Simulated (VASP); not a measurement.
# GaN (Fmm2) in VASP: a series of runs

Runs on GaN. Level: r2SCAN. Tasks: single point, relaxation of cell and atoms.

Everything below comes from runs of VASP 6.6.1. Logs are shortened: lines on timing, memory, paths and dates and some standing lists are left out, and cuts for length are marked.

### 1 The cell of the first run

It takes space group Fmm2 (No. 42, orthorhombic). Conventional cell: a = 3.236 Å, b = 6.354 Å, c = 5.453 Å, α = 90.00°, β = 90.00°, γ = 90.00°. Within 2.4 Å of Ga (site symmetry mm2) lie 3 N at 1.84 to 1.85 Å. Within 2.4 Å of N (site symmetry mm2) lie 3 Ga at 1.84 to 1.85 Å.

### 2 Single point, r2SCAN

Contents of POSCAR:

```
GaN
1.0
    0.0000000000      3.1771722476      2.7267256992
    1.6180042084      0.0000000000      2.7267256992
    1.6180042084      3.1771722476      0.0000000000
Ga N
1 1
Direct
    0.0026974226      0.0026974226      0.9973025774
    0.6640025674      0.6640025674      0.3359974326
```

Contents of INCAR.step1:

```
SYSTEM = GaN
  ALGO = Normal
  EDIFF = 1E-4
  ENCUT = 520
  GGA = PE
  ISMEAR = 0
  LASPH = .TRUE.
  LCHARG = .FALSE.
  LREAL = .FALSE.
  LWAVE = .TRUE.
  NBANDS = 16
  NELM = 60
  PREC = Accurate
  SIGMA = 0.02
```

Contents of INCAR.step2:

```
SYSTEM = GaN
  ALGO = Normal
  EDIFF = 1E-7
  ENCUT = 520
  ISIF = 2
  ISMEAR = 0
  ISTART = 1
  LASPH = .TRUE.
  LCHARG = .TRUE.
  LELF = .TRUE.
  LMIXTAU = .TRUE.
  LREAL = .FALSE.
  LVHAR = .TRUE.
  LWAVE = .FALSE.
  METAGGA = R2SCAN
  NBANDS = 16
  NELM = 60
  PREC = Accurate
  SIGMA = 0.02
```

Contents of KPOINTS:

```
k-points
0
G
  10 10 10
  0 0 0
```

Potentials or basis: VASP PAW PBE potentials, release 64 (Ga_d, N).

Launch:

```bash
$ cat potpaw_PBE.64/Ga_d/POTCAR potpaw_PBE.64/N/POTCAR > POTCAR
$ cp INCAR.step1 INCAR
$ mpirun -np 1 vasp_std > vasp.out
$ cp INCAR.step2 INCAR
$ mpirun -np 1 vasp_std > vasp.out
```

OUTCAR:

```text
SYSTEM = GaN
   EDIFF = 1E-7
   ENCUT = 520
   ISIF = 2
   ISMEAR = 0
   ISTART = 1
   LASPH = .TRUE.
   LREAL = .FALSE.
   METAGGA = R2SCAN
   NELM = 60
   PREC = Accurate

 ion  position               nearest neighbor table
   1  0.003  0.003  0.997-   2 1.84   2 1.84   2 1.85
   2  0.664  0.664  0.336-   1 1.84   1 1.84   1 1.85

  LATTYP: Found a face centered orthorhombic cell.
 ALAT       =     3.2360084168
 B/A-ratio  =     1.6852401774
 C/A-ratio  =     1.9636365784

  Lattice vectors:

 A1 = (   0.0000000000,   3.1771722476,   2.7267256992)
 A2 = (  -1.6180042084,   3.1771722476,   0.0000000000)
 A3 = (  -1.6180042084,   0.0000000000,   2.7267256992)

Analysis of symmetry for initial positions (statically):
=====================================================================
 Subroutine PRICEL returns:
 Original cell was already a primitive cell.

 Routine SETGRP: Setting up the symmetry group for a
 face centered orthorhombic supercell.

 Subroutine GETGRP returns: Found  4 space group operations
 (whereof  4 operations were pure point group operations)
 out of a pool of  8 trial point group operations.

The static configuration has the point symmetry C_2v.

Analysis of symmetry for dynamics (positions and initial velocities):
=====================================================================
 Subroutine PRICEL returns:
 Original cell was already a primitive cell.

 Routine SETGRP: Setting up the symmetry group for a
 face centered orthorhombic supercell.

 Subroutine GETGRP returns: Found  4 space group operations
 (whereof  4 operations were pure point group operations)
 out of a pool of  8 trial point group operations.

The dynamic configuration has the point symmetry C_2v.

 Subroutine INISYM returns: Found  4 space group operations
 (whereof  4 operations are pure point group operations),
 and found     1 'primitive' translations

----------------------------------------------------------------------------------------

                                     Primitive cell

  volume of cell :      28.0344

  direct lattice vectors                    reciprocal lattice vectors
     0.000000000  3.177172248  2.726725699    -0.309022682  0.157372645  0.183370113
     1.618004208  0.000000000  2.726725699     0.309022682 -0.157372645  0.183370113
     1.618004208  3.177172248  0.000000000     0.309022682  0.157372645 -0.183370113

  length of vectors
     4.186819381  3.170641994  3.565439820     0.392282763  0.392282763  0.392282763

  position of ions in fractional coordinates (direct lattice)
     0.002697423  0.002697423  0.997302577
     0.664002567  0.664002567  0.335997433

  ion indices of the primitive-cell ions
   primitive index   ion index
                 1           1
                 2           2

----------------------------------------------------------------------------------------

 KPOINTS: k-points

Automatic generation of k-mesh.
 Grid dimensions read from file:
 generate k-points for:   10   10   10

 Generating k-lattice:

  Cartesian coordinates                     Fractional coordinates (reciprocal lattice)
    -0.030902268  0.015737264  0.018337011     0.100000000  0.000000000  0.000000000
     0.030902268 -0.015737264  0.018337011     0.000000000  0.100000000  0.000000000
     0.030902268  0.015737264 -0.018337011     0.000000000  0.000000000  0.100000000

  Length of vectors
     0.039228276  0.039228276  0.039228276

  Shift w.r.t. Gamma in fractional coordinates (k-lattice)
     0.000000000  0.000000000  0.000000000

 Subroutine IBZKPT returns following result:
 ===========================================

 Found    171 irreducible k-points:

 Following reciprocal coordinates:
            Coordinates               Weight
  0.000000  0.000000  0.000000      1.000000
  0.100000  0.000000 -0.000000      8.000000
  0.200000  0.000000 -0.000000      8.000000
  0.300000 -0.000000  0.000000      8.000000
  0.400000  0.000000 -0.000000      8.000000
  0.500000  0.000000 -0.000000      4.000000
[... 16 lines left out ...]
  0.300000  0.300000  0.000000      2.000000
  0.400000  0.300000 -0.000000      8.000000
 [... further k-points ...]
   k-points           NKPTS =    171   k-points in BZ     NKDIM =    171   number of bands    NBANDS=     16
   number of dos      NEDOS =    301   number of ions     NIONS =      2
   total plane-waves  NPLWV =  21504
   dimension x,y,z NGX =    32 NGY =   24 NGZ =   28
   dimension x,y,z NGXF=    64 NGYF=   48 NGZF=   56
   ions per type =               1   1
   NGX,Y,Z   is equivalent  to a cutoff of  12.71, 12.58, 13.06 a.u.
   NGXF,Y,Z  is equivalent  to a cutoff of  25.41, 25.17, 26.11 a.u.
 SYSTEM =  GaN
   PREC   = accura    normal or accurate (medium, high low for compatibility)
   ISTART =      1    job   : 0-new  1-cont  2-samecut
   ICHARG =      0    charge: 1-file 2-atom 10-const
   ISPIN  =      1    spin polarized calculation?
   LNONCOLLINEAR =      F non collinear calculations
   LSORBIT =      F    spin-orbit coupling
   LASPH  =      T    aspherical Exc in radial PAW
   ENCUT  =  520.0 eV  38.22 Ry    6.18 a.u.   7.78  5.90  6.63*2*pi/ulx,y,z
   NELM   =     60;   NELMIN=  2; NELMDL=  0     # of ELM steps
   EDIFF  = 0.1E-06   stopping-criterion for ELM
   LREAL  =      F    real-space projection
   EDIFFG = 0.1E-05   stopping-criterion for IOM
   NSW    =      0    number of steps for IOM
   IBRION =     -1    ionic relax: 0-MD 1-quasi-New 2-CG
   NFREE  =      0    steps in history (QN), initial steepest desc. (CG)
   ISIF   =      2    stress and relaxation
   ISYM   =      2    0-nonsym 1-usesym 2-fastsym
   POTIM  = 0.5000    time-step for ionic-motion
   TEBEG  =    0.0;   TEEND  =   0.0 temperature during run
   PSTRESS=    0.0 pullay stress
   NELECT =      18.0000    total number of electrons
   NUPDOWN=      -1.0000    fix difference up-down
   EMIN   =  10.00;   EMAX   =-10.00  energy-range for DOS
   EFERMI =   0.00;   METHOD = LEGACY
   ISMEAR =     0;   SIGMA  =   0.02  broadening in eV -4-tet -1-fermi 0-gaus
   EFERMI_NEDOS =   21; number of points for ismear=-14 and -15
   IALGO  =     38    algorithm
   IMIX   =      4    mixing-type and parameters
     AMIX     =   0.40;   BMIX     =  1.00
     AMIX_MAG =   1.60;   BMIX_MAG =  1.00
  volume/ion in A,a.u.               =      14.02        94.59
  Fermi-wavevector in a.u.,A,eV,Ry     =   1.412326  2.668910 27.139073  1.994666
  Thomas-Fermi vector in A             =   2.534086
   LORBIT       =      0    0 simple, 1 ext, 2 COOP (PROOUT), +10 PAW based schemes
   METAGGA = R2SCAN    functional components
   LHFCALC =     F    Hartree Fock is set to
   AEXX    =    0.0000 exact exchange contribution
   IVDW    =     0    specifies the selected vdW correction
   LEPSILON=     F    determine dielectric tensor
   LRPA    =     F    only Hartree local field effects (RPA)
 non-spin polarized calculation
 Gauss-broadening in eV      SIGMA  =   0.02
  energy-cutoff  :      520.00
  volume of cell :       28.03
 maximum number of plane-waves:       770
   NGX = 15   NGY = 11   NGZ = 13

 number of electron      18.0000000 magnetization

 Free energy of the ion-electron system (eV)
  ---------------------------------------------------
  ext. energy  EPLUGINS =         0.00000000
  ---------------------------------------------------
  free energy    TOTEN  =       -21.09884600 eV

  energy without entropy =      -21.09884600  energy(sigma->0) =      -21.09884600

 E-fermi :   3.4111     XC(G=0): -11.2520

 val. band max:        3.2863791584   @ k =   0.5000   0.5000   0.0000
 cond. band min:       4.6850123862   @ k =   0.0000   0.0000   0.0000
 fundamental gap:      1.3986332278
 Fermi energy:         3.4110891670

 k-point     1 :       0.0000    0.0000    0.0000
  band No.  band energies     occupation
      1     -13.4812      2.00000
      2     -10.9840      2.00000
      3     -10.9822      2.00000
      4     -10.7025      2.00000
      5     -10.6841      2.00000
      6     -10.3061      2.00000
[... 8 lines left out ...]
     15      20.4623      0.00000
     16      20.9566      0.00000

 k-point     2 :       0.1000    0.0000   -0.0000
  band No.  band energies     occupation
      1     -13.3847      2.00000
      2     -10.9863      2.00000
      3     -10.9524      2.00000
      4     -10.7118      2.00000
      5     -10.6882      2.00000
      6     -10.2505      2.00000
[... 8 lines left out ...]
     15      19.6973      0.00000
     16      21.3133      0.00000

 k-point     3 :       0.2000    0.0000   -0.0000
  band No.  band energies     occupation
      1     -13.1367      2.00000
      2     -10.9789      2.00000
      3     -10.8718      2.00000
      4     -10.7413      2.00000
      5     -10.6946      2.00000
      6     -10.0738      2.00000
[... 8 lines left out ...]
     15      18.6177      0.00000
     16      21.5047      0.00000

 k-point     4 :       0.3000   -0.0000    0.0000
  band No.  band energies     occupation
      1     -12.8524      2.00000
      2     -10.9432      2.00000
      3     -10.7804      2.00000
      4     -10.7668      2.00000
      5     -10.7004      2.00000
      6      -9.7498      2.00000
[... 8 lines left out ...]
     15      19.2928      0.00000
     16      20.7971      0.00000
[... 324 lines left out ...]
 k-point    22 :      -0.2000    0.2000    0.0000
  band No.  band energies     occupation
      1     -12.7192      2.00000
      2     -10.9533      2.00000
      3     -10.7838      2.00000
      4     -10.7168      2.00000
      5     -10.7148      2.00000
      6      -9.5117      2.00000
[... 8 lines left out ...]
     15      20.0126      0.00000
     16      22.3600      0.00000

 k-point    23 :       0.3000    0.3000    0.0000
  band No.  band energies     occupation
      1     -12.9210      2.00000
      2     -10.9460      2.00000
      3     -10.7591      2.00000
      4     -10.7564      2.00000
      5     -10.7193      2.00000
      6      -9.7404      2.00000
[... 8 lines left out ...]
     15      18.6697      0.00000
     16      19.9784      0.00000

 k-point    24 :       0.4000    0.3000   -0.0000
  band No.  band energies     occupation
      1     -12.7881      2.00000
      2     -10.9337      2.00000
      3     -10.7756      2.00000
      4     -10.7240      2.00000
      5     -10.6988      2.00000
      6      -9.4473      2.00000
[... 8 lines left out ...]
     15      19.2379      0.00000
     16      20.5303      0.00000

 [... further k-points ...]
[... 5 lines left out ...]
  --------------------------------------------------------------------------------------
  -------------------------------------------------------------------------------------
  Total        0.2828193     -0.0203570      0.2623412      0.0000000      0.0000000      0.0000000
  in kB       16.1632150     -1.1634077     14.9928836      0.0000000      0.0000000      0.0000000
  external PRESSURE =       9.9975636 kB  Pullay stress =       0.0000000 kB

 VOLUME and BASIS-vectors are now :
 -----------------------------------------------------------------------------
  energy-cutoff  :      520.00
  volume of cell :       28.03
      direct lattice vectors                 reciprocal lattice vectors
     0.000000000  3.177172248  2.726725699    -0.309022682  0.157372645  0.183370113
     1.618004208  0.000000000  2.726725699     0.309022682 -0.157372645  0.183370113
     1.618004208  3.177172248  0.000000000     0.309022682  0.157372645 -0.183370113

 POSITION                                       TOTAL-FORCE (eV/Angst)
 -----------------------------------------------------------------------------------
      1.61800      3.17717      0.01471         0.000000      0.000000      0.003144
      1.61800      3.17717      3.62111         0.000000      0.000000     -0.003144
 -----------------------------------------------------------------------------------
    total drift:                               -0.000219      0.000036      0.003449

  FREE ENERGIE OF THE ION-ELECTRON SYSTEM (eV)
  ---------------------------------------------------
  free  energy   TOTEN  =       -21.0988459963 eV

  energy  without entropy=      -21.0988459963  energy(sigma->0) =      -21.09884600
```

Run time: 8.2 min. Hardware: 1 thread of AMD EPYC 7R43 (Zen 3), shared host; peak memory 0.18 GiB.

Results:

* Free energy: -21.0988 eV
* Pressure: 1.0 GPa
* Largest force: 0.003 eV/Å
* Band gap on the k mesh: 1.40 eV, indirect (least direct gap 2.08 eV)

Forces in eV/Å, atoms in the order of the input:
```
Ga   0.000  0.000  0.003
N    0.000  0.000 -0.003
```

Stress tensor (GPa, compression positive):
```
 1.62  0.00  0.00
 0.00 -0.12  0.00
 0.00  0.00  1.50
```

Levels at points of the mesh, in eV from the valence-band top:
| k point | band 5 | band 6 | band 7 | band 8 | band 9 | band 10 | band 11 | band 12 | band 13 | band 14 |
| --- | --- | --- | --- | --- | --- | --- | --- | --- | --- | --- |
| (0.00, 0.00, 0.00) | -13.97 | -13.59 | -1.29 | -0.83 | -0.68 | 1.40 | 10.89 | 11.02 | 11.19 | 11.86 |
| (0.50, 0.00, 0.00) | -13.93 | -12.37 | -6.88 | -2.60 | -0.96 | 3.82 | 6.61 | 9.44 | 13.21 | 16.22 |
| (0.50, 0.50, 0.00) | -13.92 | -12.31 | -7.17 | -2.73 | 0.00 | 4.79 | 8.19 | 8.96 | 13.33 | 13.55 |
| (0.50, 0.00, 0.50) | -13.95 | -13.15 | -4.87 | -1.06 | -0.63 | 3.98 | 7.15 | 10.30 | 11.58 | 15.77 |
| (0.00, 0.50, 0.50) | -13.92 | -12.07 | -6.19 | -3.08 | -1.98 | 2.92 | 5.22 | 11.59 | 12.16 | 14.68 |

Caveat: the PAW data sets were made with another functional, which shifts forces and pressure a little. r2SCAN opens gaps a little over a GGA but as a rule still falls short of measured ones.

### 3 Relaxation of cell and atoms, r2SCAN

Contents of POSCAR:

```
GaN
1.0
    0.0000000000      3.1765598033      2.7264902429
    1.6177140463      0.0000000000      2.7264902429
    1.6177140463      3.1765598033      0.0000000000
Ga N
1 1
Direct
    0.0026923608      0.0026923608      0.9973076392
    0.6640076292      0.6640076292      0.3359923708
```

Contents of INCAR.step1:

```
SYSTEM = GaN
PREC = Accurate
ENCUT = 600
ISMEAR = 0
SIGMA = 0.02
LREAL = .False.
LASPH = .True.
NELM = 60
GGA = PE
ALGO = Normal
EDIFF = 1E-4
LWAVE = .True.
LCHARG = .False.
```

Contents of INCAR.step2:

```
SYSTEM = GaN
PREC = Accurate
ENCUT = 600
EDIFF = 1E-6
ISMEAR = 0
SIGMA = 0.02
LREAL = .False.
LASPH = .True.
NELM = 60
ALGO = Normal
ISIF = 3
LWAVE = .False.
LCHARG = .False.
METAGGA = R2SCAN
LMIXTAU = .True.
IBRION = 2
NSW = 80
EDIFFG = -0.01
ISTART = 1
```

Contents of KPOINTS:

```
Automatic mesh
0
Gamma
  10 10 10
  0 0 0
```

Potentials or basis: VASP PAW PBE potentials, release 64 (Ga_d, N).

Launch:

```bash
$ cat potpaw_PBE.64/Ga_d/POTCAR potpaw_PBE.64/N/POTCAR > POTCAR
$ cp INCAR.step1 INCAR
$ mpirun -np 1 vasp_std > vasp.out
$ cp INCAR.step2 INCAR
$ mpirun -np 1 vasp_std > vasp.out
```

It took 37 min on 1 thread of AMD EPYC 7R43 (Zen 3), shared host; peak memory 0.21 GiB.

Results (log left out):

```yaml
Free_energy: -21.1004 eV
Relaxed_volume: 13.91 Å³/atom
Relaxed_cell: a = 4.158 Å, b = 3.176 Å, c = 3.533 Å, α = 76.38°, β = 47.94°, γ = 55.67°
Space_group_after_relaxing_to_0.05_Å: Fmm2 (No. 42)
Energy_gained_by_relaxing: 0.5 meV/atom
Ionic_steps: 9
Pressure_after_relaxing: 0.0 GPa
Band_gap_on_the_k_mesh: 1.32 eV, indirect (least direct gap 2.05 eV)
```

Stress tensor (GPa, compression positive):
```
-0.07  0.00  0.00
 0.00 -0.03  0.00
 0.00  0.00  0.07
```

Step by step:
```
step  energy change (eV)  largest force (eV/Å)  pressure (GPa)  volume (Å³)
   1              0.0000                0.0028            0.98        28.02
   2              0.0012                0.0092           -1.87        28.37
   3             -0.0007                0.0054           -0.07        28.15
   4             -0.0007                0.0054           -0.14        28.15
   5             -0.0007                0.0020           -0.11        28.12
   6             -0.0009                0.0077           -0.08        28.03
   7             -0.0010                0.0271           -0.04        27.85
   8             -0.0010                0.0457            0.05        27.79
   9             -0.0010                0.0019           -0.01        27.83
```

Final structure:
```cif
data_structure
_symmetry_space_group_name_H-M 'P 1'
_symmetry_Int_Tables_number 1
_cell_length_a 4.1577
_cell_length_b 3.1763
_cell_length_c 3.5329
_cell_angle_alpha 76.383
_cell_angle_beta 47.943
_cell_angle_gamma 55.674
_cell_volume 27.83
loop_
_atom_site_label
_atom_site_type_symbol
_atom_site_fract_x
_atom_site_fract_y
_atom_site_fract_z
_atom_site_occupancy
Ga1 Ga 0.00306 0.00306 0.99694 1
N1 N 0.66364 0.66364 0.33636 1
```

Levels at points of the mesh, in eV from the valence-band top:
| k point | band 5 | band 6 | band 7 | band 8 | band 9 | band 10 | band 11 | band 12 | band 13 |
| --- | --- | --- | --- | --- | --- | --- | --- | --- | --- |
| (0.00, 0.00, 0.00) | -14.04 | -13.67 | -1.21 | -0.90 | -0.73 | 1.32 | 10.85 | 11.00 | 11.27 |
| (0.50, 0.00, 0.00) | -14.00 | -12.45 | -6.93 | -2.63 | -0.99 | 3.73 | 6.58 | 9.42 | 13.16 |
| (0.50, 0.50, 0.00) | -13.98 | -12.37 | -7.22 | -2.78 | 0.00 | 4.68 | 8.17 | 9.05 | 13.37 |
| (0.50, 0.00, 0.50) | -14.02 | -13.20 | -4.94 | -1.16 | -0.68 | 3.88 | 7.16 | 10.12 | 11.50 |
| (0.00, 0.50, 0.50) | -13.98 | -12.11 | -6.17 | -3.17 | -2.07 | 2.86 | 5.05 | 11.65 | 12.13 |

Caveat: the PAW data sets were made with another functional, which shifts forces and pressure a little. r2SCAN opens gaps a little over a GGA but as a rule still falls short of measured ones.
